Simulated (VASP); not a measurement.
# BN in VASP: G0W0 quasiparticle levels with PBE

Aim: the G0W0 quasiparticle levels of BN with PBE.

Program: VASP 6.6.1. These are calculated values, not measurements. Logs are shortened: lines on timing, memory, paths and dates and some standing lists are left out, and cuts for length are marked.

**1. The cell of the first run**

The cell holds a slab with vacuum, 2 atoms: a = 2.504 Å, b = 2.504 Å, c = 20.000 Å, α = 90.00°, β = 90.00°, γ = 120.00°.

**2. G0W0 quasiparticle levels, PBE**

Contents of POSCAR:

```
BN
1.0
    2.5040000000      0.0000000000      0.0000000000
   -1.2520000000      2.1685276111      0.0000000000
    0.0000000000      0.0000000000     20.0000000000
B N
1 1
Direct
    0.3333333333      0.6666666667      0.5000000000
    0.6666666667      0.3333333333      0.5000000000
```

Contents of INCAR.step1:

```
SYSTEM = BN
  ALGO = Normal
  EDIFF = 1E-8
  ENCUT = 500
  GGA = PE
  ISMEAR = 0
  LASPH = .TRUE.
  LCHARG = .FALSE.
  LREAL = .FALSE.
  LWAVE = .TRUE.
  NELM = 100
  PREC = Accurate
  SIGMA = 0.01
```

Contents of INCAR.step2:

```
SYSTEM = BN
  ALGO = Exact
  EDIFF = 1E-8
  ENCUT = 500
  GGA = PE
  ISMEAR = 0
  ISTART = 1
  LASPH = .TRUE.
  LCHARG = .FALSE.
  LOPTICS = .TRUE.
  LREAL = .FALSE.
  LWAVE = .TRUE.
  NBANDS = 366
  NELM = 1
  PREC = Accurate
  SIGMA = 0.01
```

Contents of INCAR.step3:

```
SYSTEM = BN
  ALGO = EVGW0
  EDIFF = 1E-8
  ENCUT = 500
  ENCUTGW = 86.7
  GGA = PE
  ISMEAR = 0
  ISTART = 1
  LASPH = .TRUE.
  LCHARG = .FALSE.
  LREAL = .FALSE.
  LWAVE = .FALSE.
  NBANDS = 366
  NBANDSGW = 12
  NELMGW = 1
  NOMEGA = 96
  OMEGAMAX = 30
  PREC = Accurate
  PRECFOCK = Fast
  SIGMA = 0.01
```

Contents of KPOINTS:

```
k-points
0
G
  9 9 1
  0 0 0
```

Potentials or basis: VASP PAW PBE potentials, release 64 (B_GW, N_GW).

Started as:

```
$ cat potpaw_PBE.64/B_GW/POTCAR potpaw_PBE.64/N_GW/POTCAR > POTCAR
$ cp INCAR.step1 INCAR
$ mpirun -np 1 vasp_std > vasp.out
$ cp INCAR.step2 INCAR
$ mpirun -np 1 vasp_std > vasp.out
$ cp INCAR.step3 INCAR
$ mpirun -np 1 vasp_std > vasp.out
```

OUTCAR:

```text
SYSTEM = BN
   EDIFF = 1E-8
   ENCUT = 500
   ENCUTGW = 86.7
   GGA = PE
   ISMEAR = 0
   ISTART = 1
   LASPH = .TRUE.
   LREAL = .FALSE.
   NELMGW = 1
   PREC = Accurate
   PRECFOCK = Fast

 ion  position               nearest neighbor table
   1  0.333  0.667  0.500-   2 1.45   2 1.45   2 1.45
   2  0.667  0.333  0.500-   1 1.45   1 1.45   1 1.45

  LATTYP: Found a hexagonal cell.
 ALAT       =     2.5040000000
 C/A-ratio  =     7.9872204473

  Lattice vectors:

 A1 = (   2.5040000000,   0.0000000000,   0.0000000000)
 A2 = (  -1.2520000000,   2.1685276111,   0.0000000000)
 A3 = (   0.0000000000,   0.0000000000,  20.0000000000)

Analysis of symmetry for initial positions (statically):
=====================================================================
 Subroutine PRICEL returns:
 Original cell was already a primitive cell.

 Routine SETGRP: Setting up the symmetry group for a
 hexagonal supercell.

 Subroutine GETGRP returns: Found 12 space group operations
 (whereof 12 operations were pure point group operations)
 out of a pool of 24 trial point group operations.

The static configuration has the point symmetry D_3h.

Analysis of symmetry for dynamics (positions and initial velocities):
=====================================================================
 Subroutine PRICEL returns:
 Original cell was already a primitive cell.

 Routine SETGRP: Setting up the symmetry group for a
 hexagonal supercell.

 Subroutine GETGRP returns: Found 12 space group operations
 (whereof 12 operations were pure point group operations)
 out of a pool of 24 trial point group operations.

The dynamic configuration has the point symmetry D_3h.

 Subroutine INISYM returns: Found 12 space group operations
 (whereof 12 operations are pure point group operations),
 and found     1 'primitive' translations

----------------------------------------------------------------------------------------

                                     Primitive cell

  volume of cell :     108.5999

  direct lattice vectors                    reciprocal lattice vectors
     2.504000000  0.000000000  0.000000000     0.399361022  0.230571194  0.000000000
    -1.252000000  2.168527611  0.000000000     0.000000000  0.461142388  0.000000000
     0.000000000  0.000000000 20.000000000     0.000000000  0.000000000  0.050000000

  length of vectors
     2.504000000  2.504000000 20.000000000     0.461142388  0.461142388  0.050000000

  position of ions in fractional coordinates (direct lattice)
     0.333333333  0.666666667  0.500000000
     0.666666667  0.333333333  0.500000000

  ion indices of the primitive-cell ions
   primitive index   ion index
                 1           1
                 2           2

----------------------------------------------------------------------------------------

 KPOINTS: k-points

Automatic generation of k-mesh.
 Grid dimensions read from file:
 generate k-points for:    9    9    1

 Generating k-lattice:

  Cartesian coordinates                     Fractional coordinates (reciprocal lattice)
     0.044373447  0.025619022  0.000000000     0.111111111  0.000000000  0.000000000
     0.000000000  0.051238043  0.000000000     0.000000000  0.111111111  0.000000000
     0.000000000  0.000000000  0.050000000     0.000000000  0.000000000  1.000000000

  Length of vectors
     0.051238043  0.051238043  0.050000000

  Shift w.r.t. Gamma in fractional coordinates (k-lattice)
     0.000000000  0.000000000  0.000000000

 Subroutine IBZKPT returns following result:
 ===========================================

 Found     12 irreducible k-points:

 Following reciprocal coordinates:
            Coordinates               Weight
  0.000000  0.000000  0.000000      1.000000
  0.111111  0.000000  0.000000      6.000000
  0.222222  0.000000  0.000000      6.000000
  0.333333  0.000000  0.000000      6.000000
  0.444444  0.000000  0.000000      6.000000
  0.111111  0.111111  0.000000      6.000000
  0.222222  0.111111  0.000000     12.000000
  0.333333  0.111111  0.000000     12.000000
  0.444444  0.111111  0.000000      6.000000
  0.222222  0.222222  0.000000      6.000000
  0.333333  0.222222  0.000000     12.000000
  0.333333  0.333333  0.000000      2.000000
   k-points           NKPTS =     12   k-points in BZ     NKDIM =     81   number of bands    NBANDS=    366
   number of dos      NEDOS =    301   number of ions     NIONS =      2
   total plane-waves  NPLWV =  48600
   dimension x,y,z NGX =    18 NGY =   18 NGZ =  150
   dimension x,y,z NGXF=    36 NGYF=   36 NGZF=  300
   ions per type =               1   1
   NGX,Y,Z   is equivalent  to a cutoff of  11.95, 11.95, 12.47 a.u.
   NGXF,Y,Z  is equivalent  to a cutoff of  23.90, 23.90, 24.94 a.u.
 SYSTEM =  BN
   PREC   = accura    normal or accurate (medium, high low for compatibility)
   ISTART =      1    job   : 0-new  1-cont  2-samecut
   ICHARG =      0    charge: 1-file 2-atom 10-const
   ISPIN  =      1    spin polarized calculation?
   LNONCOLLINEAR =      F non collinear calculations
   LSORBIT =      F    spin-orbit coupling
   LASPH  =      T    aspherical Exc in radial PAW
   ENCUT  =  500.0 eV  36.75 Ry    6.06 a.u.   4.57  4.57 36.46*2*pi/ulx,y,z
   NELM   =     60;   NELMIN=  2; NELMDL=  0     # of ELM steps
   EDIFF  = 0.1E-07   stopping-criterion for ELM
   LREAL  =      F    real-space projection
   EDIFFG = 0.1E-06   stopping-criterion for IOM
   NSW    =      0    number of steps for IOM
   IBRION =     -1    ionic relax: 0-MD 1-quasi-New 2-CG
   NFREE  =      0    steps in history (QN), initial steepest desc. (CG)
   ISIF   =      0    stress and relaxation
   ISYM   =      3    0-nonsym 1-usesym 2-fastsym
   POTIM  = 0.5000    time-step for ionic-motion
   TEBEG  =    0.0;   TEEND  =   0.0 temperature during run
   PSTRESS=    0.0 pullay stress
   NELECT =       8.0000    total number of electrons
   NUPDOWN=      -1.0000    fix difference up-down
   EMIN   =  10.00;   EMAX   =-10.00  energy-range for DOS
   EFERMI =   0.00;   METHOD = LEGACY
   ISMEAR =     0;   SIGMA  =   0.01  broadening in eV -4-tet -1-fermi 0-gaus
   EFERMI_NEDOS =   21; number of points for ismear=-14 and -15
   IALGO  =     38    algorithm
   IMIX   =      4    mixing-type and parameters
     AMIX     =   0.40;   BMIX     =  1.00
     AMIX_MAG =   1.60;   BMIX_MAG =  1.00
  volume/ion in A,a.u.               =      54.30       366.43
  Fermi-wavevector in a.u.,A,eV,Ry     =   0.686270  1.296862  6.407890  0.470967
  Thomas-Fermi vector in A             =   1.766450
   LORBIT       =      0    0 simple, 1 ext, 2 COOP (PROOUT), +10 PAW based schemes
   GGA     = PE    functional components
   LHFCALC =     T    Hartree Fock is set to
   PRECFOCK=fast      Normal, Fast or Accurate (Low or Medium for compatibility)
   ENCUT4O =  -1.0   cutoff for four orbital integrals eV
   NKREDX  =     1    reduce k-point grid by
   NKREDY  =     1    reduce k-point grid by
   NKREDZ  =     1    reduce k-point grid by
   AEXX    =    1.0000 exact exchange contribution
   HFSCREEN=    0.0000 screening length (either q_TF or 0.3 A-1)
   HFSCREENC=   0.0000 screening length for correlation (either q_TF or 0.3 A-1)
   ENCUTFOCK=  -1.0 apply spherical cutoff to Coloumb kernel
   IVDW    =     0    specifies the selected vdW correction
   LEPSILON=     F    determine dielectric tensor
   LRPA    =     F    only Hartree local field effects (RPA)
   LRPAFORCE           =     F    calculate RPA forces
   ENCUTGW             =  86.7    cutoff for response function in eV
   ENCUTGWSOFT         =  69.4    soft cutoff for Coulomb kernel in GW response function in eV
   ENCUTLF             =  -1.0    cutoff for local field effects
   NELMGW              =     1    number of iterations in solving QP/BSE equation
   NELMHF              =     1    number of iterations in the inner HF iteration
   NKREDLFX            =     1    NKREDLFY  =   1   NKREDLFZ  =   1
 non-spin polarized calculation
 Gauss-broadening in eV      SIGMA  =   0.01
  energy-cutoff  :      500.00
  volume of cell :      108.60
 maximum number of plane-waves:      2792
  NGX = 12; NGY = 12; NGZ = 96
   NGX =  9   NGY =  9   NGZ = 73
 maximum number of plane-waves:       216
 NGX is ok and might be reduce to    10

 QP shifts <psi_nk| G(iteration)W_0 |psi_nk>: iteration 1
 for sc-GW calculations column KS-energies equals QP-energies in previous step
 and V_xc(KS)=  KS-energies - (<T + V_ion + V_H > + <T+V_H+V_ion>^1  + <V_x>^1)

 k-point   1 :       0.0000    0.0000    0.0000
  band No.  KS-energies  QP-energies   sigma(KS)   V_xc(KS)     V^pw_x(r,r')   Z            occupation Imag(sigma)

      1     -22.1310     -24.2515     -19.1011     -16.1093     -26.7399       0.7088       2.0000       1.1475
      2      -9.7047     -11.4317     -15.4017     -13.0417     -18.5542       0.7318       2.0000       0.1866
      3      -5.8000      -7.1530     -19.8585     -18.1756     -22.6025       0.8040       2.0000       0.0544
      4      -5.8000      -7.1530     -19.8585     -18.1756     -22.6025       0.8040       2.0000       0.0544
      5       0.2296       0.8514      -2.9610      -3.6514      -1.2835       0.9007       0.0000      -0.0437
      6       1.1398       1.4172      -1.5299      -1.8277      -0.5688       0.9314       0.0000      -0.0295
      7       1.4978       1.2978      -0.5372      -0.3296      -0.1117       0.9633       0.0000      -0.0154
      8       2.3992       2.4433      -1.1255      -1.1720      -0.4273       0.9461       0.0000      -0.0234
      9       2.7980       2.7742      -1.2831      -1.2579      -0.5036       0.9445       0.0000      -0.0246
     10       4.4485       4.6282      -1.7755      -1.9686      -0.8327       0.9308       0.0000      -0.0336
     11       4.9391       5.1105      -1.9981      -2.1826      -0.9273       0.9291       0.0000      -0.0346
     12       7.0383       7.7133      -4.0463      -4.8161      -2.1751       0.8768       0.0000      -0.1098

 k-point   2 :       0.1111    0.0000    0.0000
  band No.  KS-energies  QP-energies   sigma(KS)   V_xc(KS)     V^pw_x(r,r')   Z            occupation Imag(sigma)
[... 161 lines left out ...]
      1     -18.4632     -20.7396     -20.3889     -17.6384     -27.1698       0.8276       2.0000       0.9960
      2     -12.3731     -14.0462     -17.8891     -15.5959     -21.9978       0.7296       2.0000       0.2099
      3     -11.6301     -13.5141     -18.4320     -15.8936     -22.5195       0.7422       2.0000       0.1602
      4      -4.4570      -5.6802     -17.9534     -16.4140     -19.8136       0.7946       2.0000       0.0490
      5       0.2441       1.7422      -9.0311     -10.8677      -5.5063       0.8157       0.0000      -0.0813
      6       7.9220       8.9522      -5.6426      -6.8153      -2.4746       0.8785       0.0000      -0.2009
      7       8.9115      10.3414      -8.2885     -10.1074      -4.3422       0.7861       0.0000      -0.2403
      8      10.1827      11.2073      -5.3625      -6.5700      -2.4713       0.8486       0.0000      -0.1577
      9      10.7081      11.4582      -2.9501      -3.7952      -0.9166       0.8875       0.0000      -0.1393
     10      11.5040      11.9610      -1.8671      -2.3686      -0.4468       0.9112       0.0000      -0.1165
     11      11.8577      12.0158      -1.1767      -1.3468      -0.1268       0.9299       0.0000      -0.0826
     12      12.0069      11.9137      -0.9162      -0.8182      -0.2861       0.9510       0.0000      -0.0363
```

Wall time 16 min (1 thread of AMD EPYC 9R45 (Zen 5), shared host); peak memory 2.2 GiB.

Results:

| Property | Result |
| --- | --- |
| Quasiparticle gap | 6.53 eV |
| Least direct quasiparticle gap | 7.42 eV |
| Band gap of the starting levels on the mesh | 4.69 eV |
| Least direct gap of the starting levels on the mesh | 4.70 eV |

Caveat: bands, screening cutoff and mesh are small and nothing is extrapolated, so the quasiparticle values aren't converged; there is no dipole correction, which matters where the two faces differ.
